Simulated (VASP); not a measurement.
Crystal: Zr2AlSe4.

```
Zr Al Se
1.0
     3.48914    0.00000    0.00000
     0.00000    6.40800    0.00000
     0.00000    0.00000    6.04337
Zr Al Se
2 1 4
Direct
  0.00000 0.00000 0.00000
  0.50000 0.00000 0.50000
  0.50000 0.50000 0.16667
  0.50000 0.73367 0.83333
  0.00000 0.73367 0.33333
  0.50000 0.26633 0.83333
  0.00000 0.26633 0.33333
```

```yaml
Program: VASP 6.6.1
Task: relaxation of cell and atoms
Functional: PBE
Potentials_or_basis: VASP PAW PBE potentials, release 64 (Zr_sv, Al, Se)
Cutoff: 600 eV
k_mesh: 6 × 4 × 4
Occupations: gaussian, width 0.1 eV
Spin: no spin polarisation
```

At the start: pressure 16.5 GPa; volume 19.30 Å³/atom.

Question: How do energy, volume and symmetry change on relaxing?

Answer: Over 11 steps the energy falls by 195.8 meV/atom and the volume is 23.46 Å³/atom (+21.5 %); space group Pmm2 (No. 25, to 0.1 Å) before and after.

Step by step:
| step | energy change (eV) | largest force (eV/Å) | pressure (GPa) | volume (Å³) |
| --- | --- | --- | --- | --- |
| 1 | 0.0000 | 0.8460 | 16.49 | 135.12 |
| 2 | -0.4552 | 1.7956 | -8.16 | 177.60 |
| 3 | -1.0811 | 1.1081 | -0.54 | 156.96 |
| 4 | -1.0812 | 1.0906 | -0.31 | 156.50 |
| 5 | -1.2340 | 0.6597 | 0.23 | 157.33 |
| 6 | -1.3257 | 0.2570 | 1.48 | 158.57 |
| 7 | -1.3601 | 0.2516 | -0.71 | 164.69 |
| 8 | -1.3602 | 0.2505 | -0.57 | 164.26 |
| 9 | -1.3698 | 0.0578 | 0.00 | 164.39 |
| 10 | -1.3699 | 0.0503 | -0.04 | 164.38 |
| 11 | -1.3709 | 0.0358 | 0.05 | 164.24 |

Final structure:
```
Zr Al Se
1.0
     3.65087    0.00000    0.00000
     0.00000    7.08700    0.00000
     0.00000    0.00000    6.34765
Zr Al Se
2 1 4
Direct
  0.00000 0.00000 0.99315
  0.50000 0.00000 0.51166
  0.50000 0.50000 0.15862
  0.50000 0.75453 0.84137
  0.00000 0.75388 0.32692
  0.50000 0.24547 0.84137
  0.00000 0.24612 0.32692
```

Caveat: the volume moved by over 15 % at a fixed basis, so the end points are rough; an odd number of electrons without spin polarisation forces a metal; a magnetic or distorted state may lie lower.

Run time: the PBE cell relaxation behind this (7 atoms in its input) took 19 min of wall time on one MPI rank of Intel Xeon Platinum 8488C (Sapphire Rapids). Launch command: `mpirun -np 1 vasp_std > vasp.out`. The host was shared with other jobs, which can slow a run.
